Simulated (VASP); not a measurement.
# Ta (P6/mmm) in VASP: relaxation of cell and atoms with LDA

Aim: the relaxation of cell and atoms of Ta with LDA.

Program: VASP 6.6.1. These are calculated values, not measurements. Logs are shortened: lines on timing, memory, paths and dates and some standing lists are left out, and cuts for length are marked.

## Step 1: The cell of the first run

The structure is hexagonal, space group P6/mmm (No. 191). Conventional cell: a = 4.623 Å, b = 4.623 Å, c = 2.606 Å, α = 90.00°, β = 90.00°, γ = 120.00°. Within 3.4 Å of Ta (site symmetry 6/mmm) lie 14 Ta at 2.61 to 2.97 Å. Within 3.4 Å of Ta (site symmetry -6m2) lie 11 Ta at 2.61 to 2.97 Å.

This isn't the form of Ta at room conditions, which is bcc.

## Step 2: Relaxation of cell and atoms, LDA, target pressure 21 GPa, at which the enthalpy is minimised

File INCAR:

```
PREC = Accurate
ENCUT = 600
EDIFF = 1E-6
ISMEAR = -1
SIGMA = 0.08
LREAL = False
LASPH = True
NELM = 100
ALGO = Normal
ISIF = 3
LWAVE = False
LCHARG = False
IBRION = 2
NSW = 32
EDIFFG = -0.005
PSTRESS = 210.0
```

File KPOINTS:

```
Automatic mesh
0
Gamma
  8 8 11
```

File POSCAR:

```
Ta
1.0
    4.6230181805      0.0000000000      0.0000000000
   -2.3115090903      4.0036511865      0.0000000000
    0.0000000000      0.0000000000      2.6056492458
Ta
3
Direct
    0.0000000000      0.0000000000      0.0000000000
    0.3333333333      0.6666666667      0.5000000000
    0.6666666667      0.3333333333      0.5000000000
```

Potentials or basis: VASP PAW LDA potentials, release 64 (Ta_pv).

Run with:

```console
cat potpaw_LDA.64/Ta_pv/POTCAR > POTCAR
mpirun -np 1 vasp_std > vasp.out
```

OUTCAR:

```text
PREC = Accurate
   ENCUT = 600
   EDIFF = 1E-6
   ISMEAR = -1
   LREAL = False
   LASPH = True
   NELM = 100
   ISIF = 3
   IBRION = 2
   NSW = 32
   EDIFFG = -0.005
   PSTRESS = 210.0

 ion  position               nearest neighbor table
   1  0.000  0.000  0.000-   2 2.97   3 2.97   2 2.97   3 2.97   3 2.97   3 2.97   2 2.97   2 2.97
                             3 2.97   3 2.97   2 2.97   2 2.97
   2  0.333  0.667  0.500-   3 2.67   3 2.67   3 2.67   1 2.97   1 2.97   1 2.97   1 2.97   1 2.97
                             1 2.97
   3  0.667  0.333  0.500-   2 2.67   2 2.67   2 2.67   1 2.97   1 2.97   1 2.97   1 2.97   1 2.97
                             1 2.97

  LATTYP: Found a hexagonal cell.
 ALAT       =     4.6230181805
 C/A-ratio  =     0.5636251349

  Lattice vectors:

 A1 = (   4.6230181805,   0.0000000000,   0.0000000000)
 A2 = (  -2.3115090903,   4.0036511865,   0.0000000000)
 A3 = (   0.0000000000,   0.0000000000,   2.6056492458)

Analysis of symmetry for initial positions (statically):
=====================================================================
 Subroutine PRICEL returns:
 Original cell was already a primitive cell.

 Routine SETGRP: Setting up the symmetry group for a
 hexagonal supercell.

 Subroutine GETGRP returns: Found 24 space group operations
 (whereof 24 operations were pure point group operations)
 out of a pool of 24 trial point group operations.

The static configuration has the point symmetry D_6h.

Analysis of symmetry for dynamics (positions and initial velocities):
=====================================================================
 Subroutine PRICEL returns:
 Original cell was already a primitive cell.

 Routine SETGRP: Setting up the symmetry group for a
 hexagonal supercell.

 Subroutine GETGRP returns: Found 24 space group operations
 (whereof 24 operations were pure point group operations)
 out of a pool of 24 trial point group operations.

The dynamic configuration has the point symmetry D_6h.

 Subroutine INISYM returns: Found 24 space group operations
 (whereof 24 operations are pure point group operations),
 and found     1 'primitive' translations

----------------------------------------------------------------------------------------

                                     Primitive cell

  volume of cell :      48.2278

  direct lattice vectors                    reciprocal lattice vectors
     4.623018180  0.000000000  0.000000000     0.216308905  0.124886004  0.000000000
    -2.311509090  4.003651186  0.000000000     0.000000000  0.249772009  0.000000000
     0.000000000  0.000000000  2.605649246     0.000000000  0.000000000  0.383781509

[... 94 lines left out ...]
   TEBEG  =    0.0;   TEEND  =   0.0 temperature during run
   PSTRESS=  210.0 pullay stress
   NELECT =      33.0000    total number of electrons
   NUPDOWN=      -1.0000    fix difference up-down
   EMIN   =  10.00;   EMAX   =-10.00  energy-range for DOS
   EFERMI =   0.00;   METHOD = LEGACY
   ISMEAR =    -1;   SIGMA  =   0.08  broadening in eV -4-tet -1-fermi 0-gaus
   EFERMI_NEDOS =   21; number of points for ismear=-14 and -15
   IALGO  =     38    algorithm
   IMIX   =      4    mixing-type and parameters
     AMIX     =   0.40;   BMIX     =  1.00
     AMIX_MAG =   1.60;   BMIX_MAG =  1.00
  volume/ion in A,a.u.               =      16.08       108.49
  Fermi-wavevector in a.u.,A,eV,Ry     =   1.442603  2.726125 28.315138  2.081104
  Thomas-Fermi vector in A             =   2.561105
   LORBIT       =      0    0 simple, 1 ext, 2 COOP (PROOUT), +10 PAW based schemes
   GGA     = CA    functional components
   LHFCALC =     F    Hartree Fock is set to
   AEXX    =    0.0000 exact exchange contribution
   IVDW    =     0    specifies the selected vdW correction
   LEPSILON=     F    determine dielectric tensor
   LRPA    =     F    only Hartree local field effects (RPA)
 conjugate gradient relaxation of ions
 non-spin polarized calculation
  energy-cutoff  :      600.00
  volume of cell :       48.23
 maximum number of plane-waves:      1626
 NGX is ok and might be reduce to    40

--------------------------------------- Ionic step        1  -------------------------------------------

 number of electron      32.9999999 magnetization

 Free energy of the ion-electron system (eV)
  ---------------------------------------------------
  ext. energy  EPLUGINS =         0.00000000
  ---------------------------------------------------
  free energy    TOTEN  =       -37.50282777 eV

  energy without entropy =      -37.45308842  energy(sigma->0) =      -37.47795809

------------------------ aborting loop because EDIFF is reached ----------------------------------------

  FORCE on cell =-STRESS in cart. coord.  units (eV):
  Direction    XX          YY          ZZ          XY          YZ          ZX
  --------------------------------------------------------------------------------------
  -------------------------------------------------------------------------------------
  Total        6.6687133      6.6687133      6.7165804     -0.0000000      0.0000000     -0.0000000
  in kB      221.5413725    221.5413725    223.1315649     -0.0000000      0.0000000     -0.0000000
  external PRESSURE =      12.0714366 kB  Pullay stress =     210.0000000 kB
[... 65 lines left out ...]
--------------------------------------- Ionic step        3  -------------------------------------------

 number of electron      32.9999999 magnetization

 Free energy of the ion-electron system (eV)
  ---------------------------------------------------
  ext. energy  EPLUGINS =         0.00000000
  ---------------------------------------------------
  free energy    TOTEN  =       -37.53070780 eV

  energy without entropy =      -37.48039574  energy(sigma->0) =      -37.50555177

 E-fermi :   6.6789     XC(G=0): -13.3491

 val. band max:        6.6622378729   @ k =   0.2500   0.0000   0.3636
 cond. band min:       6.6833975387   @ k =   0.3750   0.2500   0.0909
 fundamental gap:      0.0211596658
 Fermi energy:         6.6788584715

 k-point     1 :       0.0000    0.0000    0.0000
  band No.  band energies     occupation
      1     -27.5449      2.00000
      2     -27.5449      2.00000
      3     -27.1609      2.00000
      4     -27.1609      2.00000
      5     -26.2291      2.00000
      6     -26.2291      2.00000
[... 541 lines left out ...]
     19       8.1180      0.00000
     20       8.7467      0.00000

 [... further k-points ...]

------------------------ aborting loop because EDIFF is reached ----------------------------------------

  FORCE on cell =-STRESS in cart. coord.  units (eV):
  Direction    XX          YY          ZZ          XY          YZ          ZX
  --------------------------------------------------------------------------------------
  -------------------------------------------------------------------------------------
  Total        6.3510428      6.3510428      6.3404425     -0.0000000      0.0000000      0.0000000
  in kB      210.0877581    210.0877582    209.7371093     -0.0000000      0.0000000      0.0000000
  external PRESSURE =      -0.0291248 kB  Pullay stress =     210.0000000 kB
[... 22 lines left out ...]
  energy  without entropy=      -37.4803957380  energy(sigma->0) =      -37.50555177

  enthalpy is  TOTEN    =       -31.1823180051 eV   P V=        6.3483897957

 reached required accuracy - stopping structural energy minimisation
```

It took 65 s on 1 thread of Intel Xeon 6975P-C (Granite Rapids), shared host; peak memory 0.19 GiB.

Results:

```yaml
Free_energy: -37.5307 eV
Relaxed_volume: 16.14 Å³/atom
Relaxed_cell: a = 4.629 Å, b = 4.629 Å, c = 2.610 Å, α = 90.00°, β = 90.00°, γ = 120.00°
Space_group_after_relaxing_to_0.1_Å: P6/mmm (No. 191)
Energy_change_on_relaxing_the_run_minimises_the_enthalpy: -9.3 meV/atom
Ionic_steps: 3
Pressure_after_relaxing: 21.0 GPa
Band_gap_on_the_k_mesh: zero (an odd number of electrons rules out a gap without spin polarisation)
```

The path:
| step | energy change (eV) | largest force (eV/Å) | pressure (GPa) | volume (Å³) |
| --- | --- | --- | --- | --- |
| 1 | 0.0000 | 0.0000 | 22.21 | 48.23 |
| 2 | -0.1047 | 0.0000 | 17.30 | 49.08 |
| 3 | -0.0279 | 0.0000 | 21.00 | 48.43 |

Final structure:
```xyz
3
Lattice="4.6293 0.0000 0.0000 -2.3147 4.0091 0.0000 0.0000 0.0000 2.6097" Properties=species:S:1:pos:R:3 pbc="T T T"
Ta    0.0000    0.0000    0.0000
Ta    0.0000    2.6727    1.3048
Ta    2.3147    1.3364    1.3048
```

Caveat: the cell is relaxed towards a set pressure, so the run minimises the enthalpy, not the energy; spin-orbit coupling is left out, which moves the levels of the heavy elements.

The gap in the log of VASP goes by the Fermi energy; the results here count the filled bands.